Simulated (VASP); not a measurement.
# ScGe2 (Cmcm) in VASP: single point with LDA

Aim: the single point of ScGe2 with LDA.

Program: VASP 6.6.1. These are calculated values, not measurements. Logs are shortened: lines on timing, memory, paths and dates and some standing lists are left out, and cuts for length are marked.

## (1) The cell of the first run

Symmetry: Cmcm, No. 63, orthorhombic system. Conventional cell: a = 3.645 Å, b = 13.491 Å, c = 3.608 Å, α = 90.00°, β = 90.00°, γ = 90.00°. Within 3.4 Å of Sc (site symmetry m2m) lie 10 Ge at 2.61 to 2.85 Å and 2 Sc at 3.23 Å. Ge (site symmetry m2m) has 8 Ge at 2.56 to 3.12 Å and 4 Sc at 2.72 to 2.73 Å within 3.4 Å. Ge (site symmetry m2m) has 6 Ge at 2.48 to 3.12 Å and 6 Sc at 2.61 to 2.85 Å within 3.3 Å.

## (2) Single point, LDA

Contents of INCAR:

```
SYSTEM = ScGe2
PREC = Accurate
ENCUT = 500
EDIFF = 1E-6
ISMEAR = -1
SIGMA = 0.1
LREAL = .False.
LASPH = .True.
NELM = 120
ALGO = Normal
ISIF = 2
LWAVE = .False.
LCHARG = .True.
GGA = CA
LELF = .True.
LVHAR = .True.
NBANDS = 48
GGA_COMPAT = .False.
```

Contents of KPOINTS:

```
Automatic mesh
0
Gamma
  6 6 5
  0 0 0
```

Contents of POSCAR:

```
ScGe2
1.0
    3.6454224526      0.0000000000      0.0000000000
    1.8227112263     -6.7454954395      0.0000000000
    0.0000000000      0.0000000000     -3.6077991268
Sc Ge
2 4
Direct
    0.0991513153      0.8016973694      0.7500000000
    0.9008486847      0.1983026306      0.2500000000
    0.7492435663      0.5015128674      0.7500000000
    0.2507564337      0.4984871326      0.2500000000
    0.4371502918      0.1256994165      0.7500000000
    0.5628497082      0.8743005835      0.2500000000
```

Potentials or basis: VASP PAW LDA potentials, release 64 (Sc_sv, Ge_d).

On the command line:

```
> cat potpaw_LDA.64/Sc_sv/POTCAR potpaw_LDA.64/Ge_d/POTCAR > POTCAR
> mpirun -np 1 vasp_std > vasp.out
```

OUTCAR:

```text
SYSTEM = ScGe2
   PREC = Accurate
   ENCUT = 500
   EDIFF = 1E-6
   ISMEAR = -1
   LREAL = .False.
   LASPH = .True.
   NELM = 120
   ISIF = 2
   GGA = CA

 ion  position               nearest neighbor table
   1  0.099  0.802  0.750-   6 2.61   6 2.61   6 2.61   6 2.61   3 2.72   3 2.72   4 2.73   4 2.73
                             5 2.85   5 2.85   2 3.23   2 3.23
   2  0.901  0.198  0.250-   5 2.61   5 2.61   5 2.61   5 2.61   4 2.72   4 2.72   3 2.73   3 2.73
                             6 2.85   6 2.85   1 3.23   1 3.23
   3  0.749  0.502  0.750-   4 2.56   4 2.56   4 2.56   4 2.56   1 2.72   1 2.72   2 2.73   2 2.73

   4  0.251  0.498  0.250-   3 2.56   3 2.56   3 2.56   3 2.56   2 2.72   2 2.72   1 2.73   1 2.73

   5  0.437  0.126  0.750-   6 2.48   6 2.48   2 2.61   2 2.61   2 2.61   2 2.61   1 2.85   1 2.85

   6  0.563  0.874  0.250-   5 2.48   5 2.48   1 2.61   1 2.61   1 2.61   1 2.61   2 2.85   2 2.85

  LATTYP: Found a base centered orthorhombic cell.
 ALAT       =     3.6454224526
 B/A-ratio  =     3.7008031454
 C/A-ratio  =     0.9896792961

  Lattice vectors:

 A1 = (   1.8227112263,   6.7454954395,   0.0000000000)
 A2 = (   1.8227112263,  -6.7454954395,   0.0000000000)
 A3 = (   0.0000000000,   0.0000000000,  -3.6077991268)

Analysis of symmetry for initial positions (statically):
=====================================================================
 Subroutine PRICEL returns:
 Original cell was already a primitive cell.

 Routine SETGRP: Setting up the symmetry group for a
 base centered orthorhombic supercell.

 Subroutine GETGRP returns: Found  8 space group operations
 (whereof  4 operations were pure point group operations)
 out of a pool of  8 trial point group operations.

The static configuration has the point symmetry C_2h.
 The point group associated with its full space group is D_2h.

Analysis of symmetry for dynamics (positions and initial velocities):
=====================================================================
 Subroutine PRICEL returns:
 Original cell was already a primitive cell.

 Routine SETGRP: Setting up the symmetry group for a
 base centered orthorhombic supercell.

 Subroutine GETGRP returns: Found  8 space group operations
 (whereof  4 operations were pure point group operations)
 out of a pool of  8 trial point group operations.

The dynamic configuration has the point symmetry C_2h.
 The point group associated with its full space group is D_2h.

 Subroutine INISYM returns: Found  8 space group operations
 (whereof  4 operations are pure point group operations),
 and found     1 'primitive' translations

----------------------------------------------------------------------------------------

                                     Primitive cell

  volume of cell :      88.7164

  direct lattice vectors                    reciprocal lattice vectors
     3.645422453  0.000000000  0.000000000     0.274316629  0.074123540  0.000000000
     1.822711226 -6.745495439  0.000000000     0.000000000 -0.148247080  0.000000000
     0.000000000  0.000000000 -3.607799127     0.000000000  0.000000000 -0.277177294

  length of vectors
     3.645422453  6.987416185  3.607799127     0.284154733  0.148247080  0.277177294

  position of ions in fractional coordinates (direct lattice)
     0.099151315  0.801697369  0.750000000
     0.900848685  0.198302631  0.250000000
     0.749243566  0.501512867  0.750000000
     0.250756434  0.498487133  0.250000000
     0.437150292  0.125699416  0.750000000
     0.562849708  0.874300584  0.250000000

  ion indices of the primitive-cell ions
   primitive index   ion index
                 1           1
                 2           2
                 3           3
                 4           4
                 5           5
                 6           6

----------------------------------------------------------------------------------------

 KPOINTS: Automatic mesh

Automatic generation of k-mesh.
 Grid dimensions read from file:
 generate k-points for:    6    6    5

 Generating k-lattice:

  Cartesian coordinates                     Fractional coordinates (reciprocal lattice)
     0.045719438  0.012353923  0.000000000     0.166666667  0.000000000  0.000000000
     0.000000000 -0.024707847  0.000000000     0.000000000  0.166666667  0.000000000
     0.000000000  0.000000000 -0.055435459     0.000000000  0.000000000  0.200000000

  Length of vectors
     0.047359122  0.024707847  0.055435459

  Shift w.r.t. Gamma in fractional coordinates (k-lattice)
     0.000000000  0.000000000  0.000000000

 Subroutine IBZKPT returns following result:
 ===========================================

 Found     39 irreducible k-points:

 Following reciprocal coordinates:
            Coordinates               Weight
  0.000000  0.000000  0.000000      1.000000
  0.166667  0.000000  0.000000      4.000000
  0.333333  0.000000  0.000000      4.000000
  0.500000  0.000000  0.000000      2.000000
  0.000000  0.166667  0.000000      2.000000
  0.333333  0.166667  0.000000      2.000000
[... 16 lines left out ...]
  0.000000  0.333333  0.200000      4.000000
 -0.333333  0.333333  0.200000      4.000000
 [... further k-points ...]
   k-points           NKPTS =     39   k-points in BZ     NKDIM =     39   number of bands    NBANDS=     48
   number of dos      NEDOS =    301   number of ions     NIONS =      6
   total plane-waves  NPLWV =  42336
   dimension x,y,z NGX =    28 NGY =   54 NGZ =   28
   dimension x,y,z NGXF=    56 NGYF=  108 NGZF=   56
   ions per type =               2   4
   NGX,Y,Z   is equivalent  to a cutoff of  12.77, 12.85, 12.90 a.u.
   NGXF,Y,Z  is equivalent  to a cutoff of  25.54, 25.70, 25.80 a.u.
 SYSTEM =  ScGe2
   PREC   = accura    normal or accurate (medium, high low for compatibility)
   ISTART =      0    job   : 0-new  1-cont  2-samecut
   ICHARG =      2    charge: 1-file 2-atom 10-const
   ISPIN  =      1    spin polarized calculation?
   LNONCOLLINEAR =      F non collinear calculations
   LSORBIT =      F    spin-orbit coupling
   LASPH  =      T    aspherical Exc in radial PAW
   ENCUT  =  500.0 eV  36.75 Ry    6.06 a.u.   6.65 12.74  6.58*2*pi/ulx,y,z
   NELM   =    120;   NELMIN=  2; NELMDL= -5     # of ELM steps
   EDIFF  = 0.1E-05   stopping-criterion for ELM
   LREAL  =      F    real-space projection
   EDIFFG = 0.1E-04   stopping-criterion for IOM
   NSW    =      0    number of steps for IOM
   IBRION =     -1    ionic relax: 0-MD 1-quasi-New 2-CG
   NFREE  =      0    steps in history (QN), initial steepest desc. (CG)
   ISIF   =      2    stress and relaxation
   ISYM   =      2    0-nonsym 1-usesym 2-fastsym
   POTIM  = 0.5000    time-step for ionic-motion
   TEBEG  =    0.0;   TEEND  =   0.0 temperature during run
   PSTRESS=    0.0 pullay stress
   NELECT =      78.0000    total number of electrons
   NUPDOWN=      -1.0000    fix difference up-down
   EMIN   =  10.00;   EMAX   =-10.00  energy-range for DOS
   EFERMI =   0.00;   METHOD = LEGACY
   ISMEAR =    -1;   SIGMA  =   0.10  broadening in eV -4-tet -1-fermi 0-gaus
   EFERMI_NEDOS =   21; number of points for ismear=-14 and -15
   IALGO  =     38    algorithm
   IMIX   =      4    mixing-type and parameters
     AMIX     =   0.40;   BMIX     =  1.00
     AMIX_MAG =   1.60;   BMIX_MAG =  1.00
  volume/ion in A,a.u.               =      14.79        99.78
  Fermi-wavevector in a.u.,A,eV,Ry     =   1.568333  2.963720 33.465830  2.459669
  Thomas-Fermi vector in A             =   2.670380
   LORBIT       =      0    0 simple, 1 ext, 2 COOP (PROOUT), +10 PAW based schemes
   GGA     = CA    functional components
   LHFCALC =     F    Hartree Fock is set to
   AEXX    =    0.0000 exact exchange contribution
   IVDW    =     0    specifies the selected vdW correction
   LEPSILON=     F    determine dielectric tensor
   LRPA    =     F    only Hartree local field effects (RPA)
 non-spin polarized calculation
  energy-cutoff  :      500.00
  volume of cell :       88.72
 maximum number of plane-waves:      2287
 NGX is ok and might be reduce to    28

 number of electron      78.0000023 magnetization

 Free energy of the ion-electron system (eV)
  ---------------------------------------------------
  ext. energy  EPLUGINS =         0.00000000
  ---------------------------------------------------
  free energy    TOTEN  =       -37.48182332 eV

  energy without entropy =      -37.41460940  energy(sigma->0) =      -37.44821636

 E-fermi :   8.1638     XC(G=0): -12.7150

 val. band max:        8.1608032889   @ k =   0.1667   0.0000   0.2000
 cond. band min:       8.1984365992   @ k =  -0.3333   0.1667   0.2000
 fundamental gap:      0.0376333103
 Fermi energy:         8.1637841290

 k-point     1 :       0.0000    0.0000    0.0000
  band No.  band energies     occupation
      1     -39.5841      2.00000
      2     -39.5546      2.00000
      3     -18.8189      2.00000
      4     -18.7102      2.00000
      5     -18.6760      2.00000
      6     -18.6720      2.00000
[... 40 lines left out ...]
     47      11.9857      0.00000
     48      12.2042      0.00000

 k-point     2 :       0.1667    0.0000    0.0000
  band No.  band energies     occupation
      1     -39.5819      2.00000
      2     -39.5528      2.00000
      3     -18.8156      2.00000
      4     -18.7477      2.00000
      5     -18.7115      2.00000
      6     -18.6807      2.00000
[... 40 lines left out ...]
     47      12.4177      0.00000
     48      12.8709      0.00000

 k-point     3 :       0.3333    0.0000    0.0000
  band No.  band energies     occupation
      1     -39.5776      2.00000
      2     -39.5492      2.00000
      3     -18.8276      2.00000
      4     -18.8028      2.00000
      5     -18.7805      2.00000
      6     -18.6978      2.00000
[... 40 lines left out ...]
     47      12.2754      0.00000
     48      13.1031      0.00000

 k-point     4 :       0.5000    0.0000    0.0000
  band No.  band energies     occupation
      1     -39.5755      2.00000
      2     -39.5473      2.00000
      3     -18.8617      2.00000
      4     -18.8148      2.00000
      5     -18.8012      2.00000
      6     -18.7062      2.00000
[... 958 lines left out ...]
     47      12.4674      0.00000
     48      12.8398      0.00000

 k-point    23 :       0.0000    0.3333    0.2000
  band No.  band energies     occupation
      1     -39.5780      2.00000
      2     -39.5548      2.00000
      3     -18.8095      2.00000
      4     -18.7387      2.00000
      5     -18.7126      2.00000
      6     -18.6918      2.00000
[... 40 lines left out ...]
     47      12.4201      0.00000
     48      13.5688      0.00000

 k-point    24 :      -0.3333    0.3333    0.2000
  band No.  band energies     occupation
      1     -39.5721      2.00000
      2     -39.5494      2.00000
      3     -18.8138      2.00000
      4     -18.7899      2.00000
      5     -18.7826      2.00000
      6     -18.7415      2.00000
[... 40 lines left out ...]
     47      12.6882      0.00000
     48      13.3253      0.00000

 [... further k-points ...]

------------------------ aborting loop because EDIFF is reached ----------------------------------------

  FORCE on cell =-STRESS in cart. coord.  units (eV):
  Direction    XX          YY          ZZ          XY          YZ          ZX
  --------------------------------------------------------------------------------------
  -------------------------------------------------------------------------------------
  Total       11.3802902     11.3311729     11.3846549      0.0000000      0.0000000      0.0000000
  in kB      205.5227272    204.6356916    205.6015508      0.0000000      0.0000000      0.0000000
  external PRESSURE =     205.2533232 kB  Pullay stress =       0.0000000 kB

 VOLUME and BASIS-vectors are now :
 -----------------------------------------------------------------------------
  energy-cutoff  :      500.00
  volume of cell :       88.72
      direct lattice vectors                 reciprocal lattice vectors
     3.645422453  0.000000000  0.000000000     0.274316629  0.074123540  0.000000000
     1.822711226 -6.745495439  0.000000000     0.000000000 -0.148247080  0.000000000
     0.000000000  0.000000000 -3.607799127     0.000000000  0.000000000 -0.277177294

 POSITION                                       TOTAL-FORCE (eV/Angst)
 -----------------------------------------------------------------------------------
      1.82271     -5.40785     -2.70585        -0.000000     -0.002019      0.000000
      3.64542     -1.33765     -0.90195         0.000000      0.002019      0.000000
      3.64542     -3.38295     -2.70585         0.000000     -0.000342     -0.000000
      1.82271     -3.36254     -0.90195        -0.000000      0.000342      0.000000
      1.82271     -0.84790     -2.70585        -0.000000     -0.008779     -0.000000
      3.64542     -5.89759     -0.90195         0.000000      0.008779      0.000000
 -----------------------------------------------------------------------------------
    total drift:                                0.000000      0.000000     -0.000000

  FREE ENERGIE OF THE ION-ELECTRON SYSTEM (eV)
  ---------------------------------------------------
  free  energy   TOTEN  =       -37.4818233228 eV

  energy  without entropy=      -37.4146094016  energy(sigma->0) =      -37.44821636
```

It took 3.2 min on 1 thread of Intel Xeon 8481C, shared host; peak memory 0.24 GiB.

What came out:

```
Free energy            : -37.4818 eV
Pressure               : 20.5 GPa
Largest force          : 0.009 eV/Å
Band gap on the k mesh : zero (bands 39 and 40 overlap by 2.06 eV)
```

Forces on the atoms (eV/Å):
```
Sc   0.000 -0.002  0.000
Sc   0.000  0.002  0.000
Ge   0.000  0.000  0.000
Ge   0.000  0.000  0.000
Ge   0.000 -0.009  0.000
Ge   0.000  0.009  0.000
```

Levels at points of the mesh, in eV from the Fermi level:
```
           k point  band 37  band 38  band 39  band 40  band 41  band 42
(0.00, 0.00, 0.00)    -1.38    -1.20    -1.09     1.18     2.33     2.76
(0.50, 0.00, 0.00)    -0.57    -0.24     0.69     0.88     0.88     1.85
(0.00, 0.50, 0.00)    -1.34    -1.16     0.11     1.44     2.14     2.23
```

Caveat: the cell stands under pressure.

The gap in the log of VASP goes by the Fermi energy; the results here count the filled bands.